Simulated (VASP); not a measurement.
# Ga2SiS (P-6m2) in VASP: notebook

Runs on Ga2SiS. Level: PBE. Tasks: relaxation of cell and atoms, single point.

Everything below comes from runs of VASP 6.6.1. Logs are shortened: lines on timing, memory, paths and dates and some standing lists are left out, and cuts for length are marked.

## 1. The cell of the first run

The structure is hexagonal, space group P-6m2 (No. 187). The conventional cell has a = 4.824 Å, b = 4.824 Å, c = 4.031 Å, α = 90.00°, β = 90.00°, γ = 120.00°. Within 2.8 Å of Ga (site symmetry -6m2) lie 2 Ga at 2.02 Å and 3 S at 2.79 Å. Ga (site symmetry -6m2) has 2 Ga at 2.02 Å and 3 Si at 2.79 Å within 2.8 Å. Si (site symmetry -6m2) has 9 Ga at 2.79 to 3.44 Å and 6 S at 3.44 Å within 3.7 Å. Within 3.7 Å of S (site symmetry -6m2) lie 9 Ga at 2.79 to 3.44 Å and 6 Si at 3.44 Å.

The cell was generated, and may not be a known phase.

## 2. Relaxation of cell and atoms, PBE

INCAR reads:

```
SYSTEM = Ga2SiS
  PREC = Accurate
  ENCUT = 500
  EDIFF = 1E-7
  ISMEAR = 0
  SIGMA = 0.15
  LREAL = .FALSE.
  LASPH = .TRUE.
  NELM = 120
  ALGO = Normal
  ISIF = 3
  LWAVE = .FALSE.
  LCHARG = .FALSE.
  GGA = PE
  IBRION = 2
  NSW = 36
  EDIFFG = -0.08
  GGA_COMPAT = .FALSE.
  NELMIN = 4
```

KPOINTS reads:

```
Automatic mesh
0
G
  4 4 4
  0 0 0
```

POSCAR reads:

```
Ga2SiS
1.0
    4.8244153800      0.0000000000      0.0000000000
   -2.4122076900      4.1780662800      0.0000000000
    0.0000000000      0.0000000000      4.0310933400
Ga Si S
2 1 1
Direct
    0.0000000000      0.0000000000      0.5000000000
    0.0000000000      0.0000000000      0.0000000000
    0.6666666700      0.3333333300      0.0000000000
    0.3333333300      0.6666666700      0.5000000000
```

Potentials or basis: VASP PAW PBE potentials, release 64 (Ga_d, Si, S).

The run is started by

```bash
$ cat potpaw_PBE.64/Ga_d/POTCAR potpaw_PBE.64/Si/POTCAR potpaw_PBE.64/S/POTCAR > POTCAR
$ mpirun -np 1 vasp_std > vasp.out
```

OUTCAR:

```text
SYSTEM = Ga2SiS
   PREC = Accurate
   ENCUT = 500
   EDIFF = 1E-7
   ISMEAR = 0
   LREAL = .FALSE.
   LASPH = .TRUE.
   NELM = 120
   ISIF = 3
   GGA = PE
   IBRION = 2
   NSW = 36
   EDIFFG = -0.08
   NELMIN = 4

 ion  position               nearest neighbor table
   1  0.000  0.000  0.500-   2 2.02   2 2.02   4 2.79   4 2.79   4 2.79
   2  0.000  0.000  0.000-   1 2.02   1 2.02   3 2.79   3 2.79   3 2.79
   3  0.667  0.333  0.000-   2 2.79   2 2.79   2 2.79
   4  0.333  0.667  0.500-   1 2.79   1 2.79   1 2.79

  LATTYP: Found a hexagonal cell.
 ALAT       =     4.8244153800
 C/A-ratio  =     0.8355610001

  Lattice vectors:

 A1 = (   4.8244153800,   0.0000000000,   0.0000000000)
 A2 = (  -2.4122076900,   4.1780662800,   0.0000000000)
 A3 = (   0.0000000000,   0.0000000000,   4.0310933400)

Analysis of symmetry for initial positions (statically):
=====================================================================
 Subroutine PRICEL returns:
 Original cell was already a primitive cell.

 Routine SETGRP: Setting up the symmetry group for a
 hexagonal supercell.

 Subroutine GETGRP returns: Found 12 space group operations
 (whereof 12 operations were pure point group operations)
 out of a pool of 24 trial point group operations.

The static configuration has the point symmetry D_3h.

Analysis of symmetry for dynamics (positions and initial velocities):
=====================================================================
 Subroutine PRICEL returns:
 Original cell was already a primitive cell.

 Routine SETGRP: Setting up the symmetry group for a
 hexagonal supercell.

 Subroutine GETGRP returns: Found 12 space group operations
 (whereof 12 operations were pure point group operations)
 out of a pool of 24 trial point group operations.

The dynamic configuration has the point symmetry D_3h.

 Subroutine INISYM returns: Found 12 space group operations
 (whereof 12 operations are pure point group operations),
 and found     1 'primitive' translations

----------------------------------------------------------------------------------------

                                     Primitive cell

  volume of cell :      81.2536

  direct lattice vectors                    reciprocal lattice vectors
     4.824415380  0.000000000  0.000000000     0.207279001  0.119672587  0.000000000
    -2.412207690  4.178066280  0.000000000     0.000000000  0.239345174  0.000000000
     0.000000000  0.000000000  4.031093340     0.000000000  0.000000000  0.248071656

  length of vectors
     4.824415380  4.824415382  4.031093340     0.239345174  0.239345174  0.248071656

  position of ions in fractional coordinates (direct lattice)
     0.000000000  0.000000000  0.500000000
     0.000000000  0.000000000  0.000000000
     0.666666670  0.333333330  0.000000000
     0.333333330  0.666666670  0.500000000

  ion indices of the primitive-cell ions
   primitive index   ion index
                 1           1
                 2           2
                 3           3
                 4           4

----------------------------------------------------------------------------------------

 KPOINTS: Automatic mesh

Automatic generation of k-mesh.
 Grid dimensions read from file:
 generate k-points for:    4    4    4

 Generating k-lattice:

  Cartesian coordinates                     Fractional coordinates (reciprocal lattice)
     0.051819750  0.029918147  0.000000000     0.250000000  0.000000000  0.000000000
     0.000000000  0.059836293  0.000000000     0.000000000  0.250000000  0.000000000
     0.000000000  0.000000000  0.062017914     0.000000000  0.000000000  0.250000000

  Length of vectors
     0.059836293  0.059836293  0.062017914

  Shift w.r.t. Gamma in fractional coordinates (k-lattice)
     0.000000000  0.000000000  0.000000000

 Subroutine IBZKPT returns following result:
 ===========================================

 Found     12 irreducible k-points:

 Following reciprocal coordinates:
            Coordinates               Weight
  0.000000  0.000000  0.000000      1.000000
  0.250000  0.000000  0.000000      6.000000
  0.500000  0.000000  0.000000      3.000000
  0.250000  0.250000  0.000000      6.000000
  0.000000  0.000000  0.250000      2.000000
  0.250000  0.000000  0.250000     12.000000
  0.500000  0.000000  0.250000      6.000000
  0.250000  0.250000  0.250000     12.000000
  0.000000  0.000000  0.500000      1.000000
  0.250000  0.000000  0.500000      6.000000
  0.500000  0.000000  0.500000      3.000000
  0.250000  0.250000  0.500000      6.000000
   k-points           NKPTS =     12   k-points in BZ     NKDIM =     12   number of bands    NBANDS=     22
   number of dos      NEDOS =    301   number of ions     NIONS =      4
   total plane-waves  NPLWV =  38880
   dimension x,y,z NGX =    36 NGY =   36 NGZ =   30
   dimension x,y,z NGXF=    72 NGYF=   72 NGZF=   60
   ions per type =               2   1   1
   NGX,Y,Z   is equivalent  to a cutoff of  12.41, 12.41, 12.37 a.u.
   NGXF,Y,Z  is equivalent  to a cutoff of  24.81, 24.81, 24.74 a.u.
 SYSTEM =  Ga2SiS
   PREC   = accura    normal or accurate (medium, high low for compatibility)
   ISTART =      0    job   : 0-new  1-cont  2-samecut
   ICHARG =      2    charge: 1-file 2-atom 10-const
   ISPIN  =      1    spin polarized calculation?
   LNONCOLLINEAR =      F non collinear calculations
   LSORBIT =      F    spin-orbit coupling
   LASPH  =      T    aspherical Exc in radial PAW
   ENCUT  =  500.0 eV  36.75 Ry    6.06 a.u.   8.80  8.80  7.35*2*pi/ulx,y,z
   NELM   =    120;   NELMIN=  4; NELMDL= -5     # of ELM steps
   EDIFF  = 0.1E-06   stopping-criterion for ELM
   LREAL  =      F    real-space projection
   EDIFFG = -.8E-01   stopping-criterion for IOM
   NSW    =     36    number of steps for IOM
   IBRION =      2    ionic relax: 0-MD 1-quasi-New 2-CG
   NFREE  =      1    steps in history (QN), initial steepest desc. (CG)
   ISIF   =      3    stress and relaxation
   ISYM   =      2    0-nonsym 1-usesym 2-fastsym
   POTIM  = 0.5000    time-step for ionic-motion
   TEBEG  =    0.0;   TEEND  =   0.0 temperature during run
   PSTRESS=    0.0 pullay stress
   NELECT =      36.0000    total number of electrons
   NUPDOWN=      -1.0000    fix difference up-down
   EMIN   =  10.00;   EMAX   =-10.00  energy-range for DOS
   EFERMI =   0.00;   METHOD = LEGACY
   ISMEAR =     0;   SIGMA  =   0.15  broadening in eV -4-tet -1-fermi 0-gaus
   EFERMI_NEDOS =   21; number of points for ismear=-14 and -15
   IALGO  =     38    algorithm
   IMIX   =      4    mixing-type and parameters
     AMIX     =   0.40;   BMIX     =  1.00
     AMIX_MAG =   1.60;   BMIX_MAG =  1.00
  volume/ion in A,a.u.               =      20.31       137.08
  Fermi-wavevector in a.u.,A,eV,Ry     =   1.248039  2.358451 21.192442  1.557601
  Thomas-Fermi vector in A             =   2.382143
   LORBIT       =      0    0 simple, 1 ext, 2 COOP (PROOUT), +10 PAW based schemes
   GGA     = PE    functional components
   LHFCALC =     F    Hartree Fock is set to
   AEXX    =    0.0000 exact exchange contribution
   IVDW    =     0    specifies the selected vdW correction
   LEPSILON=     F    determine dielectric tensor
   LRPA    =     F    only Hartree local field effects (RPA)
 conjugate gradient relaxation of ions
 non-spin polarized calculation
 Gauss-broadening in eV      SIGMA  =   0.15
  energy-cutoff  :      500.00
  volume of cell :       81.25
 maximum number of plane-waves:      2079
 NGX is ok and might be reduce to    36

--------------------------------------- Ionic step        1  -------------------------------------------

 number of electron      35.9999990 magnetization

 Free energy of the ion-electron system (eV)
  ---------------------------------------------------
  ext. energy  EPLUGINS =         0.00000000
  ---------------------------------------------------
  free energy    TOTEN  =       -11.21843113 eV

  energy without entropy =      -11.19707407  energy(sigma->0) =      -11.20775260

 E-fermi :   4.7729     XC(G=0): -10.0505

 val. band max:        4.7146449453   @ k =   0.2500   0.0000   0.0000
 cond. band min:       4.8444946128   @ k =   0.2500   0.0000   0.0000
 fundamental gap:      0.1298496675
 Fermi energy:         4.7729485901

 k-point     1 :       0.0000    0.0000    0.0000
  band No.  band energies     occupation
      1     -12.1089      2.00000
      2     -11.1152      2.00000
      3     -11.1152      2.00000
      4     -10.4416      2.00000
      5     -10.4416      2.00000
      6     -10.1950      2.00000
[... 362 lines left out ...]
  energy  without entropy=      -13.7316685834  energy(sigma->0) =      -13.75119391

--------------------------------------- Ionic step        3  -------------------------------------------

 number of electron      35.9999943 magnetization

 E-fermi :   3.2654     XC(G=0):  -9.1889

 val. band max:        3.2621110967   @ k =   0.2500   0.0000   0.0000
 cond. band min:       3.3258797677   @ k =   0.2500   0.2500   0.2500
 fundamental gap:      0.0637686710
 Fermi energy:         3.2654039892

 k-point     1 :       0.0000    0.0000    0.0000
  band No.  band energies     occupation
      1     -11.6492      2.00000
      2     -11.4853      2.00000
      3     -11.4853      2.00000
      4     -11.4807      2.00000
      5     -11.4807      2.00000
      6     -11.0587      2.00000
[... 320 lines left out ...]
  FREE ENERGIE OF THE ION-ELECTRON SYSTEM (eV)
  ---------------------------------------------------
  free  energy   TOTEN  =       -13.7802050706 eV

  energy  without entropy=      -13.7401899907  energy(sigma->0) =      -13.76019753

[... ionic steps 4 to 8 ...]

--------------------------------------- Ionic step        9  -------------------------------------------

 number of electron      35.9999945 magnetization

------------------------ aborting loop because EDIFF is reached ----------------------------------------

  FORCE on cell =-STRESS in cart. coord.  units (eV):
  Direction    XX          YY          ZZ          XY          YZ          ZX
  --------------------------------------------------------------------------------------
  -------------------------------------------------------------------------------------
  Total        0.8740448      0.8740448      0.6058659      0.0000000      0.0000000      0.0000000
  in kB       16.6453475     16.6453475     11.5381360      0.0000000      0.0000000      0.0000000
  external PRESSURE =      14.9429437 kB  Pullay stress =       0.0000000 kB
[... 61 lines left out ...]
  energy  without entropy=      -14.2532351702  energy(sigma->0) =      -14.27226621

--------------------------------------- Ionic step       11  -------------------------------------------

 number of electron      35.9999918 magnetization

 Free energy of the ion-electron system (eV)
  ---------------------------------------------------
  ext. energy  EPLUGINS =         0.00000000
  ---------------------------------------------------
  free energy    TOTEN  =       -14.29318805 eV

  energy without entropy =      -14.25539521  energy(sigma->0) =      -14.27429163

 E-fermi :   4.3419     XC(G=0):  -9.6920

 val. band max:        4.3400554400   @ k =   0.0000   0.0000   0.5000
 cond. band min:       4.5654664769   @ k =   0.2500   0.0000   0.2500
 fundamental gap:      0.2254110369
 Fermi energy:         4.3419446004

 k-point     1 :       0.0000    0.0000    0.0000
  band No.  band energies     occupation
      1     -10.9505      2.00000
      2     -10.8043      2.00000
      3     -10.8043      2.00000
      4     -10.7327      2.00000
      5     -10.7327      2.00000
      6     -10.0802      2.00000
[... 320 lines left out ...]
  FREE ENERGIE OF THE ION-ELECTRON SYSTEM (eV)
  ---------------------------------------------------
  free  energy   TOTEN  =       -14.2931880507 eV

  energy  without entropy=      -14.2553952145  energy(sigma->0) =      -14.27429163

 reached required accuracy - stopping structural energy minimisation
```

It took 6.6 min on 1 thread of Intel Xeon 8481C, shared host; peak memory 0.21 GiB.

What came out:

* Free energy: -14.2932 eV
* Relaxed volume: 21.60 Å³/atom
* Relaxed cell: a = 4.177 Å, b = 4.177 Å, c = 5.717 Å, α = 90.00°, β = 90.00°, γ = 120.00°
* Space group after relaxing (to 0.1 Å): P-6m2 (No. 187)
* Energy gained by relaxing: 768.7 meV/atom
* Ionic steps: 11
* Pressure after relaxing: 0.0 GPa
* Band gap on the k mesh: zero (bands 18 and 19 overlap by 0.71 eV)

Step by step:
```tsv
step	energy change (eV)	largest force (eV/Å)	pressure (GPa)	volume (Å³)
1	0.0000	0.0000	12.11	81.25
2	-2.5523	0.0000	-5.20	97.28
3	-2.5618	0.0000	-5.30	97.72
4	-2.9456	0.0000	-1.33	87.23
5	-2.9978	0.0000	0.64	83.55
6	-3.0005	0.0000	2.05	81.76
7	-3.0019	0.0000	1.51	82.42
8	-3.0497	0.0000	1.43	83.33
9	-3.0644	0.0000	1.49	84.13
10	-3.0729	0.0000	-0.59	87.41
11	-3.0748	0.0000	0.00	86.40
```

Final structure:
```
CELL_PARAMETERS angstrom
4.17744 0.00000 0.00000
-2.08872 3.61777 0.00000
0.00000 0.00000 5.71709
ATOMIC_POSITIONS crystal
Ga 0.00000 0.00000 0.50000
Ga 0.00000 0.00000 0.00000
Si 0.66667 0.33333 0.00000
S 0.33333 0.66667 0.50000
```

Caveat: the k points lie up to 0.43 Å⁻¹ apart in the final cell, too coarse for converged energies and pressures of a metal; a cell axis changed by over 15 % at a fixed basis, so the end point is rough.

## 3. Single point, PBE

This run uses another cell than the first one, of 21.90 Å³/atom.

INCAR reads:

```
ALGO = Normal
EDIFF = 1E-6
ENCUT = 500
GGA = PE
GGA_COMPAT = False
ISIF = 2
ISMEAR = 0
LASPH = True
LCHARG = True
LELF = True
LREAL = False
LVHAR = True
LWAVE = False
NBANDS = 26
NELM = 120
PREC = Accurate
SIGMA = 0.15
```

KPOINTS reads:

```
k-points
0
Gamma
  4 4 4
```

POSCAR reads:

```
Ga2SiS
1.0
    4.1660241374      0.0000000000      0.0000000000
   -2.0830120687      3.6078827357      0.0000000000
    0.0000000000      0.0000000000      5.8283904840
Ga Si S
2 1 1
Direct
    0.0000000000      0.0000000000      0.5000000000
    0.0000000000      0.0000000000      0.0000000000
    0.6666666667      0.3333333333      0.0000000000
    0.3333333333      0.6666666667      0.5000000000
```

Potentials or basis: VASP PAW PBE potentials, release 64 (Ga_d, Si, S).

The run is started by

```bash
$ cat potpaw_PBE.64/Ga_d/POTCAR potpaw_PBE.64/Si/POTCAR potpaw_PBE.64/S/POTCAR > POTCAR
$ mpirun -np 1 vasp_std > vasp.out
```

Run time: 44 s. Hardware: 1 thread of Intel Xeon 8481C, shared host; peak memory 0.2 GiB.

Results (log left out):

| Item | Value |
| --- | --- |
| Free energy | -14.3242 eV |
| Pressure | -0.1 GPa |
| Band gap on the k mesh | zero (bands 18 and 19 overlap by 0.65 eV) |

Stress tensor (GPa, compression positive):
```
-0.12  0.00  0.00
 0.00 -0.12  0.00
 0.00  0.00 -0.04
```

Levels at points of the mesh, in eV from the Fermi level:
| k point | band 14 | band 15 | band 16 | band 17 | band 18 | band 19 | band 20 | band 21 | band 22 | band 23 |
| --- | --- | --- | --- | --- | --- | --- | --- | --- | --- | --- |
| (0.00, 0.00, 0.00) | -3.16 | -3.16 | -2.41 | -0.12 | -0.12 | 0.49 | 1.29 | 3.71 | 3.71 | 4.26 |
| (0.50, 0.00, 0.00) | -5.27 | -4.15 | -2.78 | -1.43 | -1.07 | -0.03 | 1.54 | 2.31 | 5.48 | 6.06 |
| (0.00, 0.00, 0.50) | -3.13 | -3.13 | -2.62 | 0.03 | 0.03 | 0.27 | 0.94 | 3.09 | 3.09 | 3.96 |
| (0.50, 0.00, 0.50) | -6.03 | -4.04 | -2.03 | -1.38 | -0.96 | 0.74 | 1.70 | 3.56 | 3.88 | 6.62 |

Caveat: the k points lie up to 0.44 Å⁻¹ apart, too coarse for converged energies and pressures of a metal.

The gap in the log of VASP goes by the Fermi energy; the results here count the filled bands.